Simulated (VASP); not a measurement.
# Cd6Te (Pm-3) in VASP: single point with PBE

Aim: the single point of Cd6Te with PBE.

Program: VASP 6.6.1. These are calculated values, not measurements. Logs are shortened: lines on timing, memory, paths and dates and some standing lists are left out, and cuts for length are marked.

### Step 1. The cell of the first run

Symmetry: Pm-3, No. 200, cubic system. The conventional cell has a = 5.836 Å, b = 5.836 Å, c = 5.836 Å, α = 90.00°, β = 90.00°, γ = 90.00°. Cd (site symmetry mm2) has 10 Cd at 2.79 to 3.57 Å and 2 Te at 3.29 Å within 3.7 Å. Within 4.3 Å of Te (site symmetry m-3) lie 12 Cd at 3.29 Å.

The cell was generated, and may not be a known phase.

### Step 2. Single point, PBE

INCAR

```
SYSTEM = Cd6Te
PREC = Accurate
ENCUT = 500
EDIFF = 1E-6
ISMEAR = 0
SIGMA = 0.2
LREAL = .False.
LASPH = .True.
NELM = 120
ALGO = Normal
ISIF = 2
LWAVE = .False.
LCHARG = .False.
GGA = PE
NBANDS = 48
GGA_COMPAT = .False.
```

KPOINTS

```
Automatic mesh
0
Gamma
  3 3 3
  0 0 0
```

POSCAR

```
Cd6Te
1.0
    5.8359194393      0.0000000000      0.0000000000
    0.0000000000      5.8359194393      0.0000000000
    0.0000000000      0.0000000000      5.8359194393
Cd Te
6 1
Direct
    0.7389924447      0.5000000000      0.0000000000
    0.2610075553      0.5000000000      0.0000000000
    0.0000000000      0.7389924447      0.5000000000
    0.0000000000      0.2610075553      0.5000000000
    0.5000000000      0.0000000000      0.7389924447
    0.5000000000      0.0000000000      0.2610075553
    0.0000000000      0.0000000000      0.0000000000
```

Potentials or basis: VASP PAW PBE potentials, release 64 (Cd, Te).

Started as:

```bash
> cat potpaw_PBE.64/Cd/POTCAR potpaw_PBE.64/Te/POTCAR > POTCAR
> mpirun -np 1 vasp_std > vasp.out
```

OUTCAR:

```text
SYSTEM = Cd6Te
   PREC = Accurate
   ENCUT = 500
   EDIFF = 1E-6
   ISMEAR = 0
   LREAL = .False.
   LASPH = .True.
   NELM = 120
   ISIF = 2
   GGA = PE

 ion  position               nearest neighbor table
   1  0.739  0.500  0.000-   2 2.79   2 3.05   7 3.29   7 3.29   5 3.57   6 3.57   3 3.57   3 3.57
                             4 3.57   5 3.57   6 3.57   4 3.57
   2  0.261  0.500  0.000-   1 2.79   1 3.05   7 3.29   7 3.29   6 3.57   3 3.57   3 3.57   4 3.57
                             5 3.57   6 3.57   4 3.57   5 3.57
   3  0.000  0.739  0.500-   4 2.79   4 3.05   7 3.29   7 3.29   5 3.57   6 3.57   2 3.57   1 3.57
                             2 3.57   1 3.57   5 3.57   6 3.57
   4  0.000  0.261  0.500-   3 2.79   3 3.05   7 3.29   7 3.29   6 3.57   2 3.57   1 3.57   2 3.57
                             1 3.57   5 3.57   5 3.57   6 3.57
   5  0.500  0.000  0.739-   6 2.79   6 3.05   7 3.29   7 3.29   4 3.57   1 3.57   2 3.57   1 3.57
                             2 3.57   3 3.57   4 3.57   3 3.57
   6  0.500  0.000  0.261-   5 2.79   5 3.05   7 3.29   7 3.29   1 3.57   2 3.57   3 3.57   1 3.57
                             2 3.57   3 3.57   4 3.57   4 3.57
   7  0.000  0.000  0.000-   1 3.29   2 3.29   3 3.29   4 3.29   5 3.29   6 3.29   3 3.29   4 3.29
                             1 3.29   2 3.29   5 3.29   6 3.29

  LATTYP: Found a simple cubic cell.
 ALAT       =     5.8359194393

  Lattice vectors:

 A1 = (   5.8359194393,   0.0000000000,   0.0000000000)
 A2 = (   0.0000000000,   5.8359194393,   0.0000000000)
 A3 = (   0.0000000000,   0.0000000000,   5.8359194393)

Analysis of symmetry for initial positions (statically):
=====================================================================
 Subroutine PRICEL returns:
 Original cell was already a primitive cell.

 Routine SETGRP: Setting up the symmetry group for a
 simple cubic supercell.

 Subroutine GETGRP returns: Found 24 space group operations
 (whereof 24 operations were pure point group operations)
 out of a pool of 48 trial point group operations.

The static configuration has the point symmetry T_h .

Analysis of symmetry for dynamics (positions and initial velocities):
=====================================================================
 Subroutine PRICEL returns:
 Original cell was already a primitive cell.

 Routine SETGRP: Setting up the symmetry group for a
 simple cubic supercell.

 Subroutine GETGRP returns: Found 24 space group operations
 (whereof 24 operations were pure point group operations)
 out of a pool of 48 trial point group operations.

The dynamic configuration has the point symmetry T_h .

 Subroutine INISYM returns: Found 24 space group operations
 (whereof 24 operations are pure point group operations),
 and found     1 'primitive' translations

----------------------------------------------------------------------------------------

                                     Primitive cell

  volume of cell :     198.7595

  direct lattice vectors                    reciprocal lattice vectors
     5.835919439  0.000000000  0.000000000     0.171352605  0.000000000  0.000000000
     0.000000000  5.835919439  0.000000000     0.000000000  0.171352605  0.000000000
     0.000000000  0.000000000  5.835919439     0.000000000  0.000000000  0.171352605

  length of vectors
     5.835919439  5.835919439  5.835919439     0.171352605  0.171352605  0.171352605

  position of ions in fractional coordinates (direct lattice)
     0.738992445  0.500000000  0.000000000
     0.261007555  0.500000000  0.000000000
     0.000000000  0.738992445  0.500000000
     0.000000000  0.261007555  0.500000000
     0.500000000  0.000000000  0.738992445
     0.500000000  0.000000000  0.261007555
     0.000000000  0.000000000  0.000000000

  ion indices of the primitive-cell ions
   primitive index   ion index
                 1           1
                 2           2
                 3           3
                 4           4
                 5           5
                 6           6
                 7           7

----------------------------------------------------------------------------------------

 KPOINTS: Automatic mesh

Automatic generation of k-mesh.
 Grid dimensions read from file:
 generate k-points for:    3    3    3

 Generating k-lattice:

  Cartesian coordinates                     Fractional coordinates (reciprocal lattice)
     0.057117535  0.000000000  0.000000000     0.333333333  0.000000000  0.000000000
     0.000000000  0.057117535  0.000000000     0.000000000  0.333333333  0.000000000
     0.000000000  0.000000000  0.057117535     0.000000000  0.000000000  0.333333333

  Length of vectors
     0.057117535  0.057117535  0.057117535

  Shift w.r.t. Gamma in fractional coordinates (k-lattice)
     0.000000000  0.000000000  0.000000000

 Subroutine IBZKPT returns following result:
 ===========================================

 Found      4 irreducible k-points:

 Following reciprocal coordinates:
            Coordinates               Weight
  0.000000  0.000000  0.000000      1.000000
  0.333333  0.000000  0.000000      6.000000
  0.333333  0.333333  0.000000     12.000000
  0.333333  0.333333  0.333333      8.000000
   k-points           NKPTS =      4   k-points in BZ     NKDIM =      4   number of bands    NBANDS=     48
   number of dos      NEDOS =    301   number of ions     NIONS =      7
   total plane-waves  NPLWV = 110592
   dimension x,y,z NGX =    48 NGY =   48 NGZ =   48
   dimension x,y,z NGXF=    96 NGYF=   96 NGZF=   96
   ions per type =               6   1
   NGX,Y,Z   is equivalent  to a cutoff of  13.67, 13.67, 13.67 a.u.
   NGXF,Y,Z  is equivalent  to a cutoff of  27.35, 27.35, 27.35 a.u.
 SYSTEM =  Cd6Te
   PREC   = accura    normal or accurate (medium, high low for compatibility)
   ISTART =      0    job   : 0-new  1-cont  2-samecut
   ICHARG =      2    charge: 1-file 2-atom 10-const
   ISPIN  =      1    spin polarized calculation?
   LNONCOLLINEAR =      F non collinear calculations
   LSORBIT =      F    spin-orbit coupling
   LASPH  =      T    aspherical Exc in radial PAW
   ENCUT  =  500.0 eV  36.75 Ry    6.06 a.u.  10.64 10.64 10.64*2*pi/ulx,y,z
   NELM   =    120;   NELMIN=  2; NELMDL= -5     # of ELM steps
   EDIFF  = 0.1E-05   stopping-criterion for ELM
   LREAL  =      F    real-space projection
   EDIFFG = 0.1E-04   stopping-criterion for IOM
   NSW    =      0    number of steps for IOM
   IBRION =     -1    ionic relax: 0-MD 1-quasi-New 2-CG
   NFREE  =      0    steps in history (QN), initial steepest desc. (CG)
   ISIF   =      2    stress and relaxation
   ISYM   =      2    0-nonsym 1-usesym 2-fastsym
   POTIM  = 0.5000    time-step for ionic-motion
   TEBEG  =    0.0;   TEEND  =   0.0 temperature during run
   PSTRESS=    0.0 pullay stress
   NELECT =      78.0000    total number of electrons
   NUPDOWN=      -1.0000    fix difference up-down
   EMIN   =  10.00;   EMAX   =-10.00  energy-range for DOS
   EFERMI =   0.00;   METHOD = LEGACY
   ISMEAR =     0;   SIGMA  =   0.20  broadening in eV -4-tet -1-fermi 0-gaus
   EFERMI_NEDOS =   21; number of points for ismear=-14 and -15
   IALGO  =     38    algorithm
   IMIX   =      4    mixing-type and parameters
     AMIX     =   0.40;   BMIX     =  1.00
     AMIX_MAG =   1.60;   BMIX_MAG =  1.00
  volume/ion in A,a.u.               =      28.39       191.61
  Fermi-wavevector in a.u.,A,eV,Ry     =   1.198571  2.264971 19.545753  1.436572
  Thomas-Fermi vector in A             =   2.334456
   LORBIT       =      0    0 simple, 1 ext, 2 COOP (PROOUT), +10 PAW based schemes
   GGA     = PE    functional components
   LHFCALC =     F    Hartree Fock is set to
   AEXX    =    0.0000 exact exchange contribution
   IVDW    =     0    specifies the selected vdW correction
   LEPSILON=     F    determine dielectric tensor
   LRPA    =     F    only Hartree local field effects (RPA)
 non-spin polarized calculation
 Gauss-broadening in eV      SIGMA  =   0.20
  energy-cutoff  :      500.00
  volume of cell :      198.76
 maximum number of plane-waves:      5061
 NGX is ok and might be reduce to    42

 number of electron      77.9999968 magnetization

 Free energy of the ion-electron system (eV)
  ---------------------------------------------------
  ext. energy  EPLUGINS =         0.00000000
  ---------------------------------------------------
  free energy    TOTEN  =        -6.11895987 eV

  energy without entropy =       -6.01168909  energy(sigma->0) =       -6.06532448

 E-fermi :   2.3443     XC(G=0):  -9.5931

 val. band max:        2.1478157552   @ k =   0.3333   0.0000   0.0000
 cond. band min:       2.4028482445   @ k =   0.3333   0.3333   0.0000
 fundamental gap:      0.2550324893
 Fermi energy:         2.3442916625

 k-point     1 :       0.0000    0.0000    0.0000
  band No.  band energies     occupation
      1      -9.5561      2.00000
      2      -7.1354      2.00000
      3      -7.1315      2.00000
      4      -7.1315      2.00000
      5      -6.8712      2.00000
      6      -6.8712      2.00000
[... 40 lines left out ...]
     47       5.0046      0.00000
     48       5.0046      0.00000

 k-point     2 :       0.3333    0.0000    0.0000
  band No.  band energies     occupation
      1      -9.4950      2.00000
      2      -7.1358      2.00000
      3      -7.1317      2.00000
      4      -6.8345      2.00000
      5      -6.8157      2.00000
      6      -6.7883      2.00000
[... 40 lines left out ...]
     47       6.7419      0.00000
     48       6.8638      0.00000

 k-point     3 :       0.3333    0.3333    0.0000
  band No.  band energies     occupation
      1      -9.4423      2.00000
      2      -7.1318      2.00000
      3      -6.8441      2.00000
      4      -6.8296      2.00000
      5      -6.7637      2.00000
      6      -6.7242      2.00000
[... 40 lines left out ...]
     47       6.7991      0.00000
     48       7.1519      0.00000

 k-point     4 :       0.3333    0.3333    0.3333
  band No.  band energies     occupation
      1      -9.3971      2.00000
      2      -6.8376      2.00000
      3      -6.8290      2.00000
      4      -6.8290      2.00000
      5      -6.6609      2.00000
      6      -6.6609      2.00000
[... 40 lines left out ...]
     47       6.2701      0.00000
     48       7.1847      0.00000

------------------------ aborting loop because EDIFF is reached ----------------------------------------

  FORCE on cell =-STRESS in cart. coord.  units (eV):
  Direction    XX          YY          ZZ          XY          YZ          ZX
  --------------------------------------------------------------------------------------
  -------------------------------------------------------------------------------------
  Total        0.4895005      0.4895005      0.4895005      0.0000000     -0.0000000     -0.0000000
  in kB        3.9458072      3.9458072      3.9458072      0.0000000     -0.0000000     -0.0000000
  external PRESSURE =       3.9458072 kB  Pullay stress =       0.0000000 kB

 VOLUME and BASIS-vectors are now :
 -----------------------------------------------------------------------------
  energy-cutoff  :      500.00
  volume of cell :      198.76
      direct lattice vectors                 reciprocal lattice vectors
     5.835919439  0.000000000  0.000000000     0.171352605  0.000000000  0.000000000
     0.000000000  5.835919439  0.000000000     0.000000000  0.171352605  0.000000000
     0.000000000  0.000000000  5.835919439     0.000000000  0.000000000  0.171352605

 POSITION                                       TOTAL-FORCE (eV/Angst)
 -----------------------------------------------------------------------------------
      4.31270      2.91796      0.00000        -0.005503      0.000000     -0.000000
      1.52322      2.91796      0.00000         0.005503     -0.000000     -0.000000
      0.00000      4.31270      2.91796        -0.000000     -0.005503     -0.000000
      0.00000      1.52322      2.91796        -0.000000      0.005503     -0.000000
      2.91796      0.00000      4.31270        -0.000000      0.000000     -0.005503
      2.91796      0.00000      1.52322        -0.000000     -0.000000      0.005503
      0.00000      0.00000      0.00000        -0.000000      0.000000     -0.000000
 -----------------------------------------------------------------------------------
    total drift:                                0.000000      0.000000      0.000000

  FREE ENERGIE OF THE ION-ELECTRON SYSTEM (eV)
  ---------------------------------------------------
  free  energy   TOTEN  =        -6.1189598710 eV

  energy  without entropy=       -6.0116890931  energy(sigma->0) =       -6.06532448
```

Run time: 49 s. Hardware: 1 thread of Intel Xeon 8481C, shared host; peak memory 0.31 GiB.

What came out:

```
Free energy            : -6.1190 eV
Pressure               : 0.4 GPa
Largest force          : 0.006 eV/Å
Band gap on the k mesh : zero (bands 39 and 40 overlap by 1.03 eV)
```

Forces on the atoms (eV/Å):
```
Cd  -0.006  0.000  0.000
Cd   0.006  0.000  0.000
Cd   0.000 -0.006  0.000
Cd   0.000  0.006  0.000
Cd   0.000  0.000 -0.006
Cd   0.000  0.000  0.006
Te   0.000  0.000  0.000
```

Levels at points of the mesh, in eV from the Fermi level:
```
           k point  band 36  band 37  band 38  band 39  band 40  band 41
(0.00, 0.00, 0.00)    -3.09    -3.09     0.83     0.83     0.83     1.10
```

Caveat: spin-orbit coupling is left out, which moves the levels of the heavy elements.

The gap in the log of VASP goes by the Fermi energy; the results here count the filled bands.